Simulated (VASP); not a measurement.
Write the native input for VASP 6.6.1 that does the following.

| Quantity | Value |
| --- | --- |
| Task | single point |
| Functional | r2SCAN |
| Potentials or basis | VASP PAW PBE potentials, release 64 (Cd, Zr_sv, Sb) |
| Cutoff | 520 eV |
| k mesh | 8 × 8 × 4 |
| Occupations | fermi-dirac, width 0.1 eV |
| Spin | no spin polarisation |
| Dipole correction | no |
| Further INCAR settings | ALGO = Normal; EDIFF = 1e-07; NBANDS = 34 |

The system is Zr2CdSb3.

```xyz
6
Lattice="4.0294 0.0000 0.0000 0.0000 4.0294 0.0000 0.0000 0.0000 8.8936" Properties=species:S:1:pos:R:3 pbc="T T T"
Cd    0.0000    0.0000    0.0000
Zr    0.0000    2.0147    6.5501
Zr    2.0147    0.0000    2.3435
Sb    2.0147    2.0147    0.0000
Sb    0.0000    2.0147    3.4107
Sb    2.0147    0.0000    5.4829
```

The input as run:

POSCAR

```
Zr2CdSb3
1.0
    4.0294210000      0.0000000000      0.0000000000
    0.0000000000      4.0294210000      0.0000000000
    0.0000000000      0.0000000000      8.8935830000
Cd Zr Sb
1 2 3
Direct
    0.0000000000      0.0000000000      0.0000000000
    0.0000000000      0.5000000000      0.7365000000
    0.5000000000      0.0000000000      0.2635000000
    0.5000000000      0.5000000000      0.0000000000
    0.0000000000      0.5000000000      0.3835000000
    0.5000000000      0.0000000000      0.6165000000
```

INCAR.step1

```
ALGO = Normal ; EDIFF = 1E-4
ENCUT = 520 ; GGA = PE
ISMEAR = -1 ; LASPH = T
LCHARG = F ; LREAL = F
LWAVE = T ; NBANDS = 34
NELM = 100 ; PREC = Accurate
SIGMA = 0.1
```

INCAR.step2

```
ALGO = Normal ; EDIFF = 1E-7
ENCUT = 520 ; ISIF = 2
ISMEAR = -1 ; ISTART = 1
LASPH = T ; LCHARG = T
LELF = T ; LMIXTAU = T
LREAL = F ; LVHAR = T
LWAVE = F ; METAGGA = R2SCAN
NBANDS = 34 ; NELM = 100
PREC = Accurate ; SIGMA = 0.1
```

KPOINTS

```
k-points
0
Gamma
  8 8 4
```

Potentials or basis: VASP PAW PBE potentials, release 64 (Cd, Zr_sv, Sb).

The run is started by

```console
$ cat potpaw_PBE.64/Cd/POTCAR potpaw_PBE.64/Zr_sv/POTCAR potpaw_PBE.64/Sb/POTCAR > POTCAR
$ cp INCAR.step1 INCAR
$ mpirun -np 1 vasp_std > vasp.out
$ cp INCAR.step2 INCAR
$ mpirun -np 1 vasp_std > vasp.out
```

Results of the run:

| Property | Result |
| --- | --- |
| Pressure | -0.9 GPa |
| Largest force | 0.762 eV/Å |
| Band gap on the k mesh | zero (an odd number of electrons rules out a gap without spin polarisation) |

Caveat: the PAW data sets were made with another functional, which shifts forces and pressure a little; spin-orbit coupling is left out, which moves the levels of the heavy elements; an odd number of electrons without spin polarisation forces a metal; a magnetic or distorted state may lie lower.

Wall time 14 min on 1 thread of Intel Xeon 8481C, on a shared host, peak memory 0.4 GiB.
